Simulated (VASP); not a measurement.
**Ca2TaO4: single point with PBE**

Crystal: Ca2TaO4.

```xyz
7
Lattice="4.0037 0.0000 0.0000 -2.0018 3.4673 0.0000 0.0000 0.0000 6.2340" Properties=species:S:1:pos:R:3 pbc="T T T"
Ca    0.0000    2.3115    0.0000
Ca    2.0018    1.1558    0.0000
Ta    0.0000    0.0000    3.1170
O     0.0000    0.0000    5.0867
O     0.0000    0.0000    1.1474
O     0.0000    2.3115    3.1170
O     2.0018    1.1558    3.1170
```

The cell was generated, and may not be a known phase.

```json
{
  "Program": "VASP 6.6.1",
  "Task": "single point",
  "Functional": "PBE",
  "Potentials or basis": "VASP PAW PBE potentials, release 64 (Ca_sv, Ta_pv, O)",
  "Cutoff": "600 eV",
  "k mesh": "3 × 3 × 3",
  "Occupations": "gaussian, width 0.15 eV",
  "Spin": "no spin polarisation"
}
```

| Quantity | Value |
| --- | --- |
| Pressure | 0.6 GPa |
| Largest force | 0.078 eV/Å |
| Band gap on the k mesh | zero (an odd number of electrons rules out a gap without spin polarisation) |

Forces on the atoms (eV/Å):
```
Ca   0.000  0.000  0.000
Ca   0.000  0.000  0.000
Ta   0.000  0.000  0.000
O    0.000  0.000  0.078
O    0.000  0.000 -0.078
O    0.000  0.000  0.000
O    0.000  0.000  0.000
```

Stress tensor (GPa, compression positive):
```
0.72 0.00 0.00
0.00 0.72 0.00
0.00 0.00 0.46
```

Levels at points of the mesh, in eV from the Fermi level:
```
           k point  band 24  band 25  band 26  band 27  band 28  band 29  band 30  band 31
(0.00, 0.00, 0.00)    -2.93    -2.15    -1.85    -1.85     0.17     0.17     0.22     1.22
```

Run time: 32 s on 1 thread of Intel Xeon 8481C, on a shared host, peak memory 0.23 GiB.

Caveat: the k points lie up to 0.60 Å⁻¹ apart, too coarse for converged energies and pressures of a metal; spin-orbit coupling is left out, which moves the levels of the heavy elements; an odd number of electrons without spin polarisation forces a metal; a magnetic or distorted state may lie lower.
